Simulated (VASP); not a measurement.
# Al2Cu in VASP: notebook

The runs below take Al2Cu through single point, relaxation of cell and atoms, with PBEsol.

Everything below comes from runs of VASP 6.6.1. Logs are shortened: lines on timing, memory, paths and dates and some standing lists are left out, and cuts for length are marked.

### 1 The cell of the first run

The cell holds a disordered packing, 9 atoms: a = 6.022 Å, b = 4.812 Å, c = 4.653 Å, α = 81.04°, β = 75.29°, γ = 82.57°.

### 2 Single point, PBEsol

INCAR reads:

```
SYSTEM = Al2Cu
  PREC = Accurate
  ENCUT = 520
  EDIFF = 1E-7
  ISMEAR = 0
  SIGMA = 0.1
  LREAL = .False.
  LASPH = .True.
  NELM = 80
  ALGO = Normal
  ISIF = 2
  LWAVE = .False.
  LCHARG = .False.
  GGA = PS
  ISYM = 0
  NBANDS = 36
```

KPOINTS reads:

```
Automatic mesh
0
Gamma
  4 5 5
  0 0 0
```

POSCAR reads:

```
Al2Cu
1.0
    5.9731853948      0.3019709963      0.7024397424
    0.3449502476      4.7869976070      0.3422541896
    0.6326677433      0.3537788709      4.5958634396
Al Cu
6 3
Direct
    0.2613105857      0.0373426054      0.3811944388
    0.7270250771      0.8561808094      0.2509902120
    0.6110183341      0.4153423145      0.0406365440
    0.4909471306      0.9669089846      0.8081182158
    0.1616339662      0.6070987300      0.1108986326
    0.8321630045      0.2966972954      0.4964950448
    0.9312669835      0.7376672335      0.6983132655
    0.0497837139      0.1729670908      0.9279330080
    0.3783046822      0.4926804516      0.5750082959
```

Potentials or basis: VASP PAW PBE potentials, release 64 (Al, Cu).

Launch:

```console
$ cat potpaw_PBE.64/Al/POTCAR potpaw_PBE.64/Cu/POTCAR > POTCAR
$ mpirun -np 1 vasp_std > vasp.out
```

OUTCAR:

```text
SYSTEM = Al2Cu
   PREC = Accurate
   ENCUT = 520
   EDIFF = 1E-7
   ISMEAR = 0
   LREAL = .False.
   LASPH = .True.
   NELM = 80
   ISIF = 2
   GGA = PS
   ISYM = 0

 ion  position               nearest neighbor table
   1  0.261  0.037  0.381-   7 2.61   4 2.65   8 2.68   6 2.68   8 2.69   9 2.70   4 2.72   9 2.73
                             2 2.77   5 2.78   5 2.89   3 2.94
   2  0.727  0.856  0.251-   7 2.63   8 2.63   7 2.67   5 2.70   3 2.71   4 2.72   4 2.74   1 2.77
                             6 2.77   3 2.78   6 2.81   9 2.87
   3  0.611  0.415  0.041-   9 2.58   6 2.66   7 2.67   5 2.70   8 2.70   2 2.71   6 2.73   2 2.78
                             4 2.78   4 2.81   9 2.82   1 2.94
   4  0.491  0.967  0.808-   1 2.65   8 2.66   9 2.67   7 2.69   2 2.72   1 2.72   6 2.73   2 2.74
                             5 2.76   3 2.78   3 2.81   9 2.90
   5  0.162  0.607  0.111-   8 2.60   7 2.60   9 2.61   2 2.70   3 2.70   6 2.74   9 2.75   4 2.76
                             8 2.77   1 2.78   7 2.86   1 2.89
   6  0.832  0.297  0.496-   8 2.62   7 2.64   3 2.66   1 2.68   9 2.73   4 2.73   3 2.73   5 2.74
                             7 2.75   8 2.76   2 2.77   2 2.81
   7  0.931  0.738  0.698-   5 2.60   1 2.61   2 2.63   6 2.64   3 2.67   2 2.67   4 2.69   8 2.74
                             6 2.75   9 2.75   5 2.86
   8  0.050  0.173  0.928-   5 2.60   6 2.62   2 2.63   4 2.66   1 2.68   1 2.69   3 2.70   9 2.71
                             7 2.74   6 2.76   5 2.77
   9  0.378  0.493  0.575-   3 2.58   5 2.61   4 2.67   1 2.70   8 2.71   6 2.73   1 2.73   5 2.75
                             7 2.75   3 2.82   2 2.87   4 2.90

IMPORTANT INFORMATION: All symmetrisations will be switched off!
NOSYMM: (Re-)initialisation of all symmetry stuff for point group C_1.

----------------------------------------------------------------------------------------

                                     Primitive cell

  volume of cell :     128.2341

  direct lattice vectors                    reciprocal lattice vectors
     5.973185395  0.301970996  0.702439742     0.170619979 -0.010674311 -0.022665907
     0.344950248  4.786997607  0.342254190    -0.008884601  0.210611113 -0.014989297
     0.632667743  0.353778871  4.595863440    -0.025416217 -0.014052740  0.222167520

  length of vectors
     6.021922603  4.811597936  4.652675437     0.172449591  0.211330680  0.224057739

  position of ions in fractional coordinates (direct lattice)
     0.261310586  0.037342605  0.381194439
     0.727025077  0.856180809  0.250990212
     0.611018334  0.415342315  0.040636544
     0.490947131  0.966908985  0.808118216
     0.161633966  0.607098730  0.110898633
     0.832163005  0.296697295  0.496495045
     0.931266984  0.737667233  0.698313265
     0.049783714  0.172967091  0.927933008
     0.378304682  0.492680452  0.575008296

  ion indices of the primitive-cell ions
   primitive index   ion index
                 1           1
                 2           2
                 3           3
                 4           4
                 5           5
                 6           6
                 7           7
                 8           8
                 9           9

----------------------------------------------------------------------------------------

 KPOINTS: Automatic mesh

Automatic generation of k-mesh.
 Grid dimensions read from file:
 generate k-points for:    4    5    5

 Generating k-lattice:

  Cartesian coordinates                     Fractional coordinates (reciprocal lattice)
     0.042654995 -0.002668578 -0.005666477     0.250000000 -0.000000000  0.000000000
    -0.001776920  0.042122223 -0.002997859     0.000000000  0.200000000 -0.000000000
    -0.005083243 -0.002810548  0.044433504     0.000000000  0.000000000  0.200000000

  Length of vectors
     0.043112398  0.042266136  0.044811548

  Shift w.r.t. Gamma in fractional coordinates (k-lattice)
     0.000000000  0.000000000  0.000000000

 Subroutine IBZKPT returns following result:
 ===========================================

 Found     51 irreducible k-points:

 Following reciprocal coordinates:
            Coordinates               Weight
  0.000000  0.000000  0.000000      1.000000
  0.250000  0.000000  0.000000      2.000000
  0.500000  0.000000  0.000000      1.000000
 -0.000000  0.200000  0.000000      2.000000
  0.250000  0.200000  0.000000      2.000000
  0.500000  0.200000  0.000000      2.000000
[... 16 lines left out ...]
 -0.250000  0.400000  0.200000      2.000000
 -0.000000 -0.400000  0.200000      2.000000
 [... further k-points ...]
   k-points           NKPTS =     51   k-points in BZ     NKDIM =     51   number of bands    NBANDS=     36
   number of dos      NEDOS =    301   number of ions     NIONS =      9
   total plane-waves  NPLWV =  62208
   dimension x,y,z NGX =    48 NGY =   36 NGZ =   36
   dimension x,y,z NGXF=    96 NGYF=   72 NGZF=   72
   ions per type =               6   3
   NGX,Y,Z   is equivalent  to a cutoff of  13.25, 12.44, 12.86 a.u.
   NGXF,Y,Z  is equivalent  to a cutoff of  26.50, 24.88, 25.73 a.u.
 SYSTEM =  Al2Cu
   PREC   = accura    normal or accurate (medium, high low for compatibility)
   ISTART =      0    job   : 0-new  1-cont  2-samecut
   ICHARG =      2    charge: 1-file 2-atom 10-const
   ISPIN  =      1    spin polarized calculation?
   LNONCOLLINEAR =      F non collinear calculations
   LSORBIT =      F    spin-orbit coupling
   LASPH  =      T    aspherical Exc in radial PAW
   ENCUT  =  520.0 eV  38.22 Ry    6.18 a.u.  11.20  8.95  8.65*2*pi/ulx,y,z
   NELM   =     80;   NELMIN=  2; NELMDL= -5     # of ELM steps
   EDIFF  = 0.1E-06   stopping-criterion for ELM
   LREAL  =      F    real-space projection
   EDIFFG = 0.1E-05   stopping-criterion for IOM
   NSW    =      0    number of steps for IOM
   IBRION =     -1    ionic relax: 0-MD 1-quasi-New 2-CG
   NFREE  =      0    steps in history (QN), initial steepest desc. (CG)
   ISIF   =      2    stress and relaxation
   ISYM   =      0    0-nonsym 1-usesym 2-fastsym
   POTIM  = 0.5000    time-step for ionic-motion
   TEBEG  =    0.0;   TEEND  =   0.0 temperature during run
   PSTRESS=    0.0 pullay stress
   NELECT =      51.0000    total number of electrons
   NUPDOWN=      -1.0000    fix difference up-down
   EMIN   =  10.00;   EMAX   =-10.00  energy-range for DOS
   EFERMI =   0.00;   METHOD = LEGACY
   ISMEAR =     0;   SIGMA  =   0.10  broadening in eV -4-tet -1-fermi 0-gaus
   EFERMI_NEDOS =   21; number of points for ismear=-14 and -15
   IALGO  =     38    algorithm
   IMIX   =      4    mixing-type and parameters
     AMIX     =   0.40;   BMIX     =  1.00
     AMIX_MAG =   1.60;   BMIX_MAG =  1.00
  volume/ion in A,a.u.               =      14.25        96.15
  Fermi-wavevector in a.u.,A,eV,Ry     =   1.203918  2.275076 19.720546  1.449419
  Thomas-Fermi vector in A             =   2.339658
   LORBIT       =      0    0 simple, 1 ext, 2 COOP (PROOUT), +10 PAW based schemes
   GGA     = PS    functional components
   LHFCALC =     F    Hartree Fock is set to
   AEXX    =    0.0000 exact exchange contribution
   IVDW    =     0    specifies the selected vdW correction
   LEPSILON=     F    determine dielectric tensor
   LRPA    =     F    only Hartree local field effects (RPA)
 non-spin polarized calculation
 Gauss-broadening in eV      SIGMA  =   0.10
  energy-cutoff  :      520.00
  volume of cell :      128.23
 maximum number of plane-waves:      3465
 NGX is ok and might be reduce to    48

 number of electron      50.9999991 magnetization

 Free energy of the ion-electron system (eV)
  ---------------------------------------------------
  ext. energy  EPLUGINS =         0.00000000
  ---------------------------------------------------
  free energy    TOTEN  =       -38.08057516 eV

  energy without entropy =      -38.07121699  energy(sigma->0) =      -38.07589607

 E-fermi :   8.4083     XC(G=0): -11.1632

 val. band max:        8.3458626791   @ k =  -0.2500   0.4000   0.2000
 cond. band min:       8.4171869569   @ k =   0.0000   0.0000   0.0000
 fundamental gap:      0.0713242778
 Fermi energy:         8.4082672361

 k-point     1 :       0.0000    0.0000    0.0000
  band No.  band energies     occupation
      1      -2.7697      2.00000
      2       1.3935      2.00000
      3       1.4950      2.00000
      4       2.7474      2.00000
      5       3.2037      2.00000
      6       3.7409      2.00000
[... 28 lines left out ...]
     35      13.1132      0.00000
     36      13.4245      0.00000

 k-point     2 :       0.2500    0.0000    0.0000
  band No.  band energies     occupation
      1      -2.4969      2.00000
      2      -0.3040      2.00000
      3       2.7610      2.00000
      4       3.1126      2.00000
      5       3.3330      2.00000
      6       3.7532      2.00000
[... 28 lines left out ...]
     35      13.3259      0.00000
     36      13.5885      0.00000

 k-point     3 :       0.5000    0.0000    0.0000
  band No.  band energies     occupation
      1      -1.8367      2.00000
      2      -1.4772      2.00000
      3       2.8114      2.00000
      4       3.2573      2.00000
      5       3.6824      2.00000
      6       3.7904      2.00000
[... 28 lines left out ...]
     35      13.0449      0.00000
     36      13.6032      0.00000
[... 742 lines left out ...]
 k-point    23 :      -0.2500    0.4000    0.2000
  band No.  band energies     occupation
      1      -1.0832      2.00000
      2       0.1404      2.00000
      3       0.3373      2.00000
      4       2.1795      2.00000
      5       2.7869      2.00000
      6       3.0879      2.00000
[... 28 lines left out ...]
     35      13.7650      0.00000
     36      14.6000      0.00000

 k-point    24 :      -0.0000   -0.4000    0.2000
  band No.  band energies     occupation
      1      -1.2927      2.00000
      2      -0.3401      2.00000
      3       2.0062      2.00000
      4       2.4108      2.00000
      5       2.7721      2.00000
      6       2.8841      2.00000
[... 28 lines left out ...]
     35      13.9444      0.00000
     36      14.6003      0.00000

 [... further k-points ...]

------------------------ aborting loop because EDIFF is reached ----------------------------------------

  FORCE on cell =-STRESS in cart. coord.  units (eV):
  Direction    XX          YY          ZZ          XY          YZ          ZX
  --------------------------------------------------------------------------------------
  -------------------------------------------------------------------------------------
  Total        0.2368342      0.2582248      0.2809100      0.0214726     -0.0018007      0.0026693
  in kB        2.9590438      3.2263009      3.5097334      0.2682824     -0.0224988      0.0333513
  external PRESSURE =       3.2316927 kB  Pullay stress =       0.0000000 kB

 VOLUME and BASIS-vectors are now :
 -----------------------------------------------------------------------------
  energy-cutoff  :      520.00
  volume of cell :      128.23
      direct lattice vectors                 reciprocal lattice vectors
     5.973185395  0.301970996  0.702439742     0.170619979 -0.010674311 -0.022665907
     0.344950248  4.786997607  0.342254190    -0.008884601  0.210611113 -0.014989297
     0.632667743  0.353778871  4.595863440    -0.025416217 -0.014052740  0.222167520

 POSITION                                       TOTAL-FORCE (eV/Angst)
 -----------------------------------------------------------------------------------
      1.81491      0.39253      1.94825         0.002833      0.007478     -0.007195
      4.79679      4.40687      1.95724        -0.007776      0.001395      0.004287
      3.81871      2.18713      0.75812        -0.004405     -0.005443     -0.000771
      3.77732      5.06274      4.38979         0.004773     -0.003469      0.006332
      1.24505      2.99422      0.83100         0.004447      0.001262      0.012144
      5.38713      1.84723      2.96791        -0.003285      0.000054     -0.007249
      6.25889      4.05948      4.11598         0.000513     -0.003017     -0.006433
      0.94411      1.17131      4.35882         0.001760     -0.005618     -0.003161
      2.79342      2.67612      3.07702         0.001141      0.007359      0.002046
 -----------------------------------------------------------------------------------
    total drift:                                0.000264     -0.000861     -0.000377

  FREE ENERGIE OF THE ION-ELECTRON SYSTEM (eV)
  ---------------------------------------------------
  free  energy   TOTEN  =       -38.0805751557 eV

  energy  without entropy=      -38.0712169890  energy(sigma->0) =      -38.07589607
```

Run time: 3.4 min. Hardware: 1 thread of AMD EPYC 9R45 (Zen 5), shared host; peak memory 0.31 GiB.

Results:

| Quantity | Value |
| --- | --- |
| Free energy | -38.0806 eV |
| Pressure | 0.3 GPa |
| Largest force | 0.013 eV/Å |
| Band gap on the k mesh | zero (an odd number of electrons rules out a gap without spin polarisation) |

Forces on the atoms (eV/Å):
```
Al   0.003  0.007 -0.007
Al  -0.008  0.001  0.004
Al  -0.004 -0.005 -0.001
Al   0.005 -0.003  0.006
Al   0.004  0.001  0.012
Al  -0.003  0.000 -0.007
Cu   0.001 -0.003 -0.006
Cu   0.002 -0.006 -0.003
Cu   0.001  0.007  0.002
```

Levels at points of the mesh, in eV from the Fermi level:
```csv
k point,band 23,band 24,band 25,band 26,band 27,band 28
"(0.00, 0.00, 0.00)",-1.57,-1.08,-0.88,0.01,0.39,0.56
"(0.50, 0.00, 0.00)",-1.57,-1.10,-0.84,-0.79,0.12,0.64
```

Caveat: the PAW data sets were made with another functional, which shifts forces and pressure a little.

### 3 Relaxation of cell and atoms, PBEsol

This run uses another cell than the first one, of 16.90 Å³/atom.

INCAR reads:

```
SYSTEM = Al2Cu
PREC = Accurate ; ENCUT = 600
EDIFF = 1E-7 ; ISMEAR = 0
SIGMA = 0.1 ; LREAL = .False.
LASPH = .True. ; NELM = 80
ALGO = Normal ; ISIF = 3
LWAVE = .False. ; LCHARG = .False.
GGA = PS ; IBRION = 2
NSW = 90 ; EDIFFG = -0.04
ISYM = 0
```

KPOINTS reads:

```
Automatic mesh
0
Gamma
  2 3 3
  0.5 0 0
```

POSCAR reads:

```
Al2Cu
1.0
    5.6733970000      0.2948360000     -0.0722110000
    0.2948360000      4.9472580000      0.2594010000
   -0.0722110000      0.2594010000      5.4507150000
Al Cu
6 3
Direct
    0.2106698594      0.9949453016      0.3090268473
    0.7513174081      0.8336126553      0.2177446210
    0.5234184358      0.4222648425      0.0860542676
    0.6064445592      0.0774729065      0.7566403398
    0.1322611117      0.5360895400      0.2397130102
    0.8170860386      0.2969661108      0.4268934400
    0.9262763264      0.6753960556      0.8087958561
    0.0899661822      0.1552080972      0.8022147870
    0.3860135565      0.5909300056      0.6425044886
```

Potentials or basis: VASP PAW PBE potentials, release 64 (Al, Cu).

Launch:

```console
$ cat potpaw_PBE.64/Al/POTCAR potpaw_PBE.64/Cu/POTCAR > POTCAR
$ mpirun -np 1 vasp_std > vasp.out
```

Wall time 28 min (1 thread of AMD EPYC 9R45 (Zen 5), shared host); peak memory 0.3 GiB.

It converged, with:

```yaml
Free_energy: -38.2320 eV
Relaxed_volume: 14.86 Å³/atom
Relaxed_cell: a = 6.128 Å, b = 4.638 Å, c = 4.842 Å, α = 80.52°, β = 86.97°, γ = 80.15°
Space_group_after_relaxing_to_0.1_Å: P1 (No. 1)
Energy_gained_by_relaxing: 455.5 meV/atom
Ionic_steps: 65
Pressure_after_relaxing: 0.1 GPa
Largest_force_after_relaxing: 0.027 eV/Å
Band_gap_on_the_k_mesh: zero (an odd number of electrons rules out a gap without spin polarisation)
```

Forces in eV/Å, atoms in the order of the input:
```
Al  -0.005  0.013 -0.005
Al   0.026  0.005 -0.007
Al  -0.003  0.004  0.008
Al  -0.007 -0.002 -0.003
Al  -0.002 -0.007  0.001
Al  -0.005  0.014  0.008
Cu   0.005 -0.011 -0.009
Cu  -0.012  0.011  0.001
Cu   0.003 -0.027  0.006
```

The path:
```tsv
step	energy change (eV)	largest force (eV/Å)	pressure (GPa)	volume (Å³)
1	0.0000	1.5573	-0.95	152.10
3	-0.7796	2.4338	0.70	145.75
5	-1.5401	1.9964	1.59	142.78
7	-2.0705	1.5294	-0.34	143.80
9	-2.5604	1.1423	-2.00	142.98
11	-2.9294	0.8333	1.34	135.05
13	-3.1656	0.5818	-1.70	137.39
15	-3.2937	0.5653	2.16	131.61
17	-3.4811	0.4778	0.49	133.17
19	-3.5351	0.2489	-0.61	134.31
21	-3.5773	0.2451	0.34	132.86
23	-3.5913	0.3773	1.86	130.86
25	-3.6324	0.4887	2.66	129.83
27	-3.6871	0.5877	3.84	128.83
29	-3.7773	0.5942	1.76	131.65
31	-3.8634	0.2867	-0.97	135.04
33	-3.8895	0.2413	0.44	133.35
35	-3.9292	0.2252	0.08	133.52
37	-3.9447	0.1918	-0.11	133.68
39	-3.9688	0.2031	0.21	133.24
41	-3.9826	0.1806	0.37	133.06
43	-4.0073	0.1453	-0.18	133.82
45	-4.0234	0.1335	0.10	133.34
47	-4.0356	0.1454	-0.07	133.52
49	-4.0455	0.1516	0.02	133.42
51	-4.0552	0.1860	0.16	133.19
53	-4.0716	0.1466	-0.06	133.40
55	-4.0839	0.1180	-0.02	133.41
57	-4.0899	0.0959	0.23	133.33
59	-4.0943	0.0760	-0.08	133.73
61	-4.0973	0.0613	0.02	133.77
63	-4.0986	0.0533	-0.03	133.82
65	-4.0997	0.0274	0.10	133.70
```

Final structure:
```xyz
9
Lattice="6.1081 0.4648 0.1696 0.4348 4.5989 0.4188 0.0954 0.3552 4.8277" Properties=species:S:1:pos:R:3 pbc="T T T"
Al    1.3738    0.3574    1.9538
Al    5.1692    4.4458    1.6038
Al    4.0671    2.2657    0.3975
Al    3.4716    4.9793    4.3763
Al    1.4718    2.8232    0.7196
Al    5.0469    1.9980    2.8185
Cu    5.9935    4.0897    3.9441
Cu    0.5965    1.1062    4.4415
Cu    2.3521    2.6002    3.1269
```

Levels at points of the mesh, in eV from the Fermi level:
```csv
k point,band 22,band 23,band 24,band 25,band 26,band 27,band 28,band 29,band 30
"(0.25, 0.00, 0.00)",-2.23,-1.75,-1.49,-1.37,-0.09,0.44,0.92,1.41,1.72
```

Caveat: the k points lie up to 0.52 Å⁻¹ apart in the final cell, too coarse for converged energies and pressures of a metal; the PAW data sets were made with another functional, which shifts forces and pressure a little.

The gap in the log of VASP goes by the Fermi energy; the results here count the filled bands.